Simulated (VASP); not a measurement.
# BeCd3S2 (Cmmm) in VASP: notebook

The runs below take BeCd3S2 through single point, relaxation of cell and atoms, with PBE.

Everything below comes from runs of VASP 6.6.1. Logs are shortened: lines on timing, memory, paths and dates and some standing lists are left out, and cuts for length are marked.

## (1) The cell of the first run

The structure is orthorhombic, space group Cmmm (No. 65). The conventional cell has a = 4.968 Å, b = 8.785 Å, c = 6.317 Å, α = 90.00°, β = 90.00°, γ = 90.00°. Be (site symmetry mmm) has 6 Cd at 2.89 to 2.91 Å within 3.8 Å. Cd (site symmetry mmm) has 4 S at 2.52 Å within 3.3 Å. Cd (site symmetry m2m) has 5 Cd at 2.87 to 3.49 Å and 3 Be at 2.89 to 2.91 Å and 4 S at 3.47 Å within 3.8 Å. Within 3.3 Å of S (site symmetry 2/m) lie 2 S at 2.48 Å and 2 Cd at 2.52 Å.

The cell was generated, and may not be a known phase.

## (2) Single point, PBE

File INCAR:

```
SYSTEM = BeCd3S2
ALGO = Normal
EDIFF = 1E-6
ENCUT = 630
GGA = PE
GGA_COMPAT = .FALSE.
ISIF = 2
ISMEAR = 0
LASPH = .TRUE.
LCHARG = .FALSE.
LREAL = .FALSE.
LWAVE = .FALSE.
NBANDS = 46
NELM = 120
PREC = Accurate
SIGMA = 0.1
```

File KPOINTS:

```
k-points
0
G
  10 10 6
  0 0 0
```

File POSCAR:

```
BeCd3S2
1.0
    2.4837891930     -4.3926705975      0.0000000000
    2.4837891930      4.3926705975      0.0000000000
    0.0000000000      0.0000000000      6.3169355581
Be Cd S
1 3 2
Direct
    0.0000000000      0.0000000000      0.0000000000
    0.5000000000      0.5000000000      0.5000000000
    0.6683422718      0.3316577282      0.0000000000
    0.3316577282      0.6683422718      0.0000000000
    0.5000000000      0.0000000000      0.5000000000
    0.0000000000      0.5000000000      0.5000000000
```

Potentials or basis: VASP PAW PBE potentials, release 64 (Be, Cd_sv_GW, S).

On the command line:

```
$ cat potpaw_PBE.64/Be/POTCAR potpaw_PBE.64/Cd_sv_GW/POTCAR potpaw_PBE.64/S/POTCAR > POTCAR
$ mpirun -np 1 vasp_std > vasp.out
```

OUTCAR:

```text
SYSTEM = BeCd3S2
   EDIFF = 1E-6
   ENCUT = 630
   GGA = PE
   ISIF = 2
   ISMEAR = 0
   LASPH = .TRUE.
   LREAL = .FALSE.
   NELM = 120
   PREC = Accurate

 ion  position               nearest neighbor table
   1  0.000  0.000  0.000-
   2  0.500  0.500  0.500-   5 2.52   6 2.52   5 2.52   6 2.52
   3  0.668  0.332  0.000-
   4  0.332  0.668  0.000-
   5  0.500  0.000  0.500-   6 2.48   6 2.48   2 2.52   2 2.52
   6  0.000  0.500  0.500-   5 2.48   5 2.48   2 2.52   2 2.52

  LATTYP: Found a base centered orthorhombic cell.
 ALAT       =     4.9675783860
 B/A-ratio  =     1.7685359973
 C/A-ratio  =     1.2716327891

  Lattice vectors:

 A1 = (   2.4837891930,  -4.3926705975,   0.0000000000)
 A2 = (   2.4837891930,   4.3926705975,   0.0000000000)
 A3 = (   0.0000000000,   0.0000000000,   6.3169355581)

Analysis of symmetry for initial positions (statically):
=====================================================================
 Subroutine PRICEL returns:
 Original cell was already a primitive cell.

 Routine SETGRP: Setting up the symmetry group for a
 base centered orthorhombic supercell.

 Subroutine GETGRP returns: Found  8 space group operations
 (whereof  8 operations were pure point group operations)
 out of a pool of  8 trial point group operations.

The static configuration has the point symmetry D_2h.

Analysis of symmetry for dynamics (positions and initial velocities):
=====================================================================
 Subroutine PRICEL returns:
 Original cell was already a primitive cell.

 Routine SETGRP: Setting up the symmetry group for a
 base centered orthorhombic supercell.

 Subroutine GETGRP returns: Found  8 space group operations
 (whereof  8 operations were pure point group operations)
 out of a pool of  8 trial point group operations.

The dynamic configuration has the point symmetry D_2h.

 Subroutine INISYM returns: Found  8 space group operations
 (whereof  8 operations are pure point group operations),
 and found     1 'primitive' translations

----------------------------------------------------------------------------------------

                                     Primitive cell

  volume of cell :     137.8414

  direct lattice vectors                    reciprocal lattice vectors
     2.483789193 -4.392670598  0.000000000     0.201305329 -0.113825972  0.000000000
     2.483789193  4.392670598  0.000000000     0.201305329  0.113825972  0.000000000
     0.000000000  0.000000000  6.316935558     0.000000000  0.000000000  0.158304607

  length of vectors
     5.046262353  5.046262353  6.316935558     0.231257837  0.231257837  0.158304607

  position of ions in fractional coordinates (direct lattice)
     0.000000000  0.000000000  0.000000000
     0.500000000  0.500000000  0.500000000
     0.668342272  0.331657728  0.000000000
     0.331657728  0.668342272  0.000000000
     0.500000000  0.000000000  0.500000000
     0.000000000  0.500000000  0.500000000

  ion indices of the primitive-cell ions
   primitive index   ion index
                 1           1
                 2           2
                 3           3
                 4           4
                 5           5
                 6           6

----------------------------------------------------------------------------------------

 KPOINTS: k-points

Automatic generation of k-mesh.
 Grid dimensions read from file:
 generate k-points for:   10   10    6

 Generating k-lattice:

  Cartesian coordinates                     Fractional coordinates (reciprocal lattice)
     0.020130533 -0.011382597  0.000000000     0.100000000  0.000000000  0.000000000
     0.020130533  0.011382597  0.000000000     0.000000000  0.100000000  0.000000000
     0.000000000  0.000000000  0.026384101     0.000000000  0.000000000  0.166666667

  Length of vectors
     0.023125784  0.023125784  0.026384101

  Shift w.r.t. Gamma in fractional coordinates (k-lattice)
     0.000000000  0.000000000  0.000000000

 Subroutine IBZKPT returns following result:
 ===========================================

 Found    124 irreducible k-points:

 Following reciprocal coordinates:
            Coordinates               Weight
  0.000000  0.000000  0.000000      1.000000
  0.100000 -0.000000  0.000000      4.000000
  0.200000 -0.000000  0.000000      4.000000
  0.300000 -0.000000  0.000000      4.000000
  0.400000 -0.000000  0.000000      4.000000
  0.500000  0.000000  0.000000      2.000000
[... 16 lines left out ...]
  0.300000  0.300000  0.000000      2.000000
  0.400000  0.300000  0.000000      4.000000
 [... further k-points ...]
   k-points           NKPTS =    124   k-points in BZ     NKDIM =    124   number of bands    NBANDS=     46
   number of dos      NEDOS =    301   number of ions     NIONS =      6
   total plane-waves  NPLWV =  95256
   dimension x,y,z NGX =    42 NGY =   42 NGZ =   54
   dimension x,y,z NGXF=    84 NGYF=   84 NGZF=  108
   ions per type =               1   3   2
   NGX,Y,Z   is equivalent  to a cutoff of  13.84, 13.84, 14.21 a.u.
   NGXF,Y,Z  is equivalent  to a cutoff of  27.67, 27.67, 28.42 a.u.
 SYSTEM =  BeCd3S2
   PREC   = accura    normal or accurate (medium, high low for compatibility)
   ISTART =      0    job   : 0-new  1-cont  2-samecut
   ICHARG =      2    charge: 1-file 2-atom 10-const
   ISPIN  =      1    spin polarized calculation?
   LNONCOLLINEAR =      F non collinear calculations
   LSORBIT =      F    spin-orbit coupling
   LASPH  =      T    aspherical Exc in radial PAW
   ENCUT  =  630.0 eV  46.30 Ry    6.80 a.u.  10.33 10.33 12.93*2*pi/ulx,y,z
   NELM   =    120;   NELMIN=  2; NELMDL= -5     # of ELM steps
   EDIFF  = 0.1E-05   stopping-criterion for ELM
   LREAL  =      F    real-space projection
   EDIFFG = 0.1E-04   stopping-criterion for IOM
   NSW    =      0    number of steps for IOM
   IBRION =     -1    ionic relax: 0-MD 1-quasi-New 2-CG
   NFREE  =      0    steps in history (QN), initial steepest desc. (CG)
   ISIF   =      2    stress and relaxation
   ISYM   =      2    0-nonsym 1-usesym 2-fastsym
   POTIM  = 0.5000    time-step for ionic-motion
   TEBEG  =    0.0;   TEEND  =   0.0 temperature during run
   PSTRESS=    0.0 pullay stress
   NELECT =      74.0000    total number of electrons
   NUPDOWN=      -1.0000    fix difference up-down
   EMIN   =  10.00;   EMAX   =-10.00  energy-range for DOS
   EFERMI =   0.00;   METHOD = LEGACY
   ISMEAR =     0;   SIGMA  =   0.10  broadening in eV -4-tet -1-fermi 0-gaus
   EFERMI_NEDOS =   21; number of points for ismear=-14 and -15
   IALGO  =     38    algorithm
   IMIX   =      4    mixing-type and parameters
     AMIX     =   0.40;   BMIX     =  1.00
     AMIX_MAG =   1.60;   BMIX_MAG =  1.00
  volume/ion in A,a.u.               =      22.97       155.03
  Fermi-wavevector in a.u.,A,eV,Ry     =   1.330532  2.514342 24.086619  1.770317
  Thomas-Fermi vector in A             =   2.459612
   LORBIT       =      0    0 simple, 1 ext, 2 COOP (PROOUT), +10 PAW based schemes
   GGA     = PE    functional components
   LHFCALC =     F    Hartree Fock is set to
   AEXX    =    0.0000 exact exchange contribution
   IVDW    =     0    specifies the selected vdW correction
   LEPSILON=     F    determine dielectric tensor
   LRPA    =     F    only Hartree local field effects (RPA)
 non-spin polarized calculation
 Gauss-broadening in eV      SIGMA  =   0.10
  energy-cutoff  :      630.00
  volume of cell :      137.84
 maximum number of plane-waves:      4980
 NGX is ok and might be reduce to    42

 number of electron      74.0000026 magnetization

 Free energy of the ion-electron system (eV)
  ---------------------------------------------------
  ext. energy  EPLUGINS =         0.00000000
  ---------------------------------------------------
  free energy    TOTEN  =       -12.08876208 eV

  energy without entropy =      -12.07152771  energy(sigma->0) =      -12.08014490

 E-fermi :   4.1869     XC(G=0):  -9.5958

 val. band max:        4.1868064855   @ k =   0.4000  -0.0000   0.1667
 cond. band min:       4.1872791224   @ k =   0.4000  -0.0000   0.0000
 fundamental gap:      0.0004726369
 Fermi energy:         4.1868726260

 k-point     1 :       0.0000    0.0000    0.0000
  band No.  band energies     occupation
      1     -98.6879      2.00000
      2     -98.5455      2.00000
      3     -98.5407      2.00000
      4     -59.8013      2.00000
      5     -59.7384      2.00000
      6     -59.7064      2.00000
[... 38 lines left out ...]
     45       8.9451      0.00000
     46       9.1183      0.00000

 k-point     2 :       0.1000   -0.0000    0.0000
  band No.  band energies     occupation
      1     -98.6879      2.00000
      2     -98.5454      2.00000
      3     -98.5408      2.00000
      4     -59.8013      2.00000
      5     -59.7384      2.00000
      6     -59.7064      2.00000
[... 38 lines left out ...]
     45       8.5577      0.00000
     46       9.2651      0.00000

 k-point     3 :       0.2000   -0.0000    0.0000
  band No.  band energies     occupation
      1     -98.6879      2.00000
      2     -98.5450      2.00000
      3     -98.5411      2.00000
      4     -59.8013      2.00000
      5     -59.7384      2.00000
      6     -59.7064      2.00000
[... 38 lines left out ...]
     45       9.4711      0.00000
     46      10.0258      0.00000

 k-point     4 :       0.3000   -0.0000    0.0000
  band No.  band energies     occupation
      1     -98.6879      2.00000
      2     -98.5446      2.00000
      3     -98.5416      2.00000
      4     -59.8012      2.00000
      5     -59.7384      2.00000
      6     -59.7064      2.00000
[... 920 lines left out ...]
     45       9.3933      0.00000
     46       9.9208      0.00000

 k-point    23 :       0.3000    0.3000    0.0000
  band No.  band energies     occupation
      1     -98.6879      2.00000
      2     -98.5431      2.00000
      3     -98.5431      2.00000
      4     -59.8012      2.00000
      5     -59.7384      2.00000
      6     -59.7064      2.00000
[... 38 lines left out ...]
     45      10.3089      0.00000
     46      10.5646      0.00000

 k-point    24 :       0.4000    0.3000    0.0000
  band No.  band energies     occupation
      1     -98.6879      2.00000
      2     -98.5436      2.00000
      3     -98.5425      2.00000
      4     -59.8012      2.00000
      5     -59.7384      2.00000
      6     -59.7064      2.00000
[... 38 lines left out ...]
     45       9.8176      0.00000
     46      10.3281      0.00000

 [... further k-points ...]

------------------------ aborting loop because EDIFF is reached ----------------------------------------

  FORCE on cell =-STRESS in cart. coord.  units (eV):
  Direction    XX          YY          ZZ          XY          YZ          ZX
  --------------------------------------------------------------------------------------
  -------------------------------------------------------------------------------------
  Total       -0.1509656     -0.1159128     -0.1018285     -0.0000000      0.0000000      0.0000000
  in kB       -1.7547242     -1.3472932     -1.1835873     -0.0000000      0.0000000      0.0000000
  external PRESSURE =      -1.4285349 kB  Pullay stress =       0.0000000 kB

 VOLUME and BASIS-vectors are now :
 -----------------------------------------------------------------------------
  energy-cutoff  :      630.00
  volume of cell :      137.84
      direct lattice vectors                 reciprocal lattice vectors
     2.483789193 -4.392670598  0.000000000     0.201305329 -0.113825972  0.000000000
     2.483789193  4.392670598  0.000000000     0.201305329  0.113825972  0.000000000
     0.000000000  0.000000000  6.316935558     0.000000000  0.000000000  0.158304607

 POSITION                                       TOTAL-FORCE (eV/Angst)
 -----------------------------------------------------------------------------------
      0.00000      0.00000      0.00000        -0.000000     -0.000000     -0.000000
      2.48379      0.00000      3.15847        -0.000000     -0.000000     -0.000000
      2.48379     -1.47894      0.00000        -0.000000      0.001191     -0.000000
      2.48379      1.47894      0.00000        -0.000000     -0.001191      0.000000
      1.24189     -2.19634      3.15847        -0.000000      0.000000     -0.000000
      1.24189      2.19634      3.15847         0.000000      0.000000     -0.000000
 -----------------------------------------------------------------------------------
    total drift:                               -0.000000     -0.000000     -0.000000

  FREE ENERGIE OF THE ION-ELECTRON SYSTEM (eV)
  ---------------------------------------------------
  free  energy   TOTEN  =       -12.0887620836 eV

  energy  without entropy=      -12.0715277072  energy(sigma->0) =      -12.08014490
```

Wall time 15 min (1 thread of Intel Xeon 6975P-C (Granite Rapids), shared host); peak memory 0.97 GiB.

Results:

```
Free energy            : -12.0888 eV
Pressure               : -0.1 GPa
Band gap on the k mesh : zero (bands 37 and 38 overlap by 2.66 eV)
```

## (3) Relaxation of cell and atoms, PBE

This run uses another cell than the first one, of 22.29 Å³/atom.

File INCAR:

```
PREC = Accurate ; ENCUT = 600
EDIFF = 1E-7 ; ISMEAR = 0
SIGMA = 0.1 ; LREAL = False
LASPH = True ; NELM = 100
ALGO = Fast ; ISIF = 3
LWAVE = False ; LCHARG = False
GGA = PE ; IBRION = 2
NSW = 100 ; EDIFFG = -0.01
```

File KPOINTS:

```
Automatic mesh
0
Gamma
  8 8 8
```

File POSCAR:

```
BeCd3S2
1.0
    2.8098285500     -5.0755582200      0.0000000000
    2.8098285500      5.0755582200      0.0000000000
    0.0000000000      0.0000000000      4.6896739600
Be Cd S
1 3 2
Direct
    0.0000000000      0.0000000000      0.0000000000
    0.5000000000      0.5000000000      0.5000000000
    0.6678789900      0.3321210100      0.0000000000
    0.3321210100      0.6678789900      0.0000000000
    0.5000000000      0.0000000000      0.5000000000
    0.0000000000      0.5000000000      0.5000000000
```

Potentials or basis: VASP PAW PBE potentials, release 64 (Be, Cd, S).

On the command line:

```
$ cat potpaw_PBE.64/Be/POTCAR potpaw_PBE.64/Cd/POTCAR potpaw_PBE.64/S/POTCAR > POTCAR
$ mpirun -np 1 vasp_std > vasp.out
```

Run time: 2 h. Hardware: 1 thread of Oxide Virtual Turin-like, shared host; peak memory 0.61 GiB.

It converged, with:

* Free energy: -11.9129 eV
* Relaxed volume: 22.80 Å³/atom
* Relaxed cell: a = 5.103 Å, b = 5.103 Å, c = 6.294 Å, α = 90.00°, β = 90.00°, γ = 123.41°
* Space group after relaxing (to 0.1 Å): Cmmm (No. 65)
* Energy gained by relaxing: 196.8 meV/atom
* Ionic steps: 22
* Pressure after relaxing: 0.0 GPa
* Largest force after relaxing: 0.007 eV/Å
* Band gap on the k mesh: zero (bands 25 and 26 overlap by 2.54 eV)

Forces in eV/Å, atoms in the order of the input:
```
Be   0.000  0.000  0.000
Cd   0.000  0.000  0.000
Cd   0.000 -0.007  0.000
Cd   0.000  0.007  0.000
S    0.000  0.000  0.000
S    0.000  0.000  0.000
```

Stress tensor (GPa, compression positive):
```
 0.05  0.00  0.00
 0.00  0.02  0.00
 0.00  0.00 -0.06
```

The path:
```tsv
step	energy change (eV)	largest force (eV/Å)	pressure (GPa)	volume (Å³)
1	0.0000	0.0967	0.82	133.76
2	-0.0732	0.0834	-0.43	135.93
3	-0.2271	0.0296	-3.12	142.15
4	-0.3855	0.2031	-5.23	153.21
5	-0.4110	0.2236	-5.21	153.32
6	-0.4881	0.2896	-5.10	153.61
7	-0.6406	0.4392	-4.66	153.96
8	-0.8141	0.8080	-2.73	153.75
9	-0.8614	0.7464	-2.50	152.13
10	-0.9817	0.5521	-1.65	147.30
11	-1.1012	0.1302	0.72	137.89
12	-1.1034	0.0580	1.17	136.45
13	-1.1315	0.0550	0.71	136.81
14	-1.1586	0.3042	-0.19	137.67
15	-1.1597	0.2669	-0.08	137.53
16	-1.1655	0.2466	-0.05	137.43
17	-1.1752	0.1791	0.07	137.09
18	-1.1756	0.1581	0.11	136.99
19	-1.1802	0.0362	-0.13	137.28
20	-1.1804	0.0056	-0.18	137.35
21	-1.1808	0.0100	0.05	136.69
22	-1.1808	0.0065	0.00	136.83
```

Final structure:
```cif
data_structure
_symmetry_space_group_name_H-M 'P 1'
_symmetry_Int_Tables_number 1
_cell_length_a 5.1032
_cell_length_b 5.1032
_cell_length_c 6.2939
_cell_angle_alpha 90.000
_cell_angle_beta 90.000
_cell_angle_gamma 123.410
_cell_volume 136.83
loop_
_atom_site_label
_atom_site_type_symbol
_atom_site_fract_x
_atom_site_fract_y
_atom_site_fract_z
_atom_site_occupancy
Be1 Be 0.00000 0.00000 0.00000 1
Cd1 Cd 0.50000 0.50000 0.50000 1
Cd2 Cd 0.66492 0.33508 0.00000 1
Cd3 Cd 0.33508 0.66492 0.00000 1
S1 S 0.50000 0.00000 0.50000 1
S2 S 0.00000 0.50000 0.50000 1
```

Levels at points of the mesh, in eV from the Fermi level:
```csv
k point,band 22,band 23,band 24,band 25,band 26,band 27,band 28,band 29
"(0.00, 0.00, 0.00)",-2.32,-1.17,-0.70,1.11,1.45,1.62,1.69,2.59
"(0.50, 0.00, 0.00)",-3.28,-2.79,-1.46,-1.24,-0.68,0.69,1.92,2.12
"(0.50, 0.50, 0.00)",-3.53,-0.69,-0.56,-0.18,-0.15,1.52,3.12,4.61
"(0.00, 0.00, 0.50)",-2.27,-2.00,-1.04,1.20,1.23,1.48,1.49,2.29
"(0.50, 0.00, 0.50)",-2.08,-1.62,-1.47,-1.25,-0.54,0.89,1.50,1.61
"(0.50, 0.50, 0.50)",-1.82,-1.56,-0.13,0.54,0.95,1.83,2.00,4.15
```

Caveat: a cell axis changed by over 15 % at a fixed basis, so the end point is rough.

The gap in the log of VASP goes by the Fermi energy; the results here count the filled bands.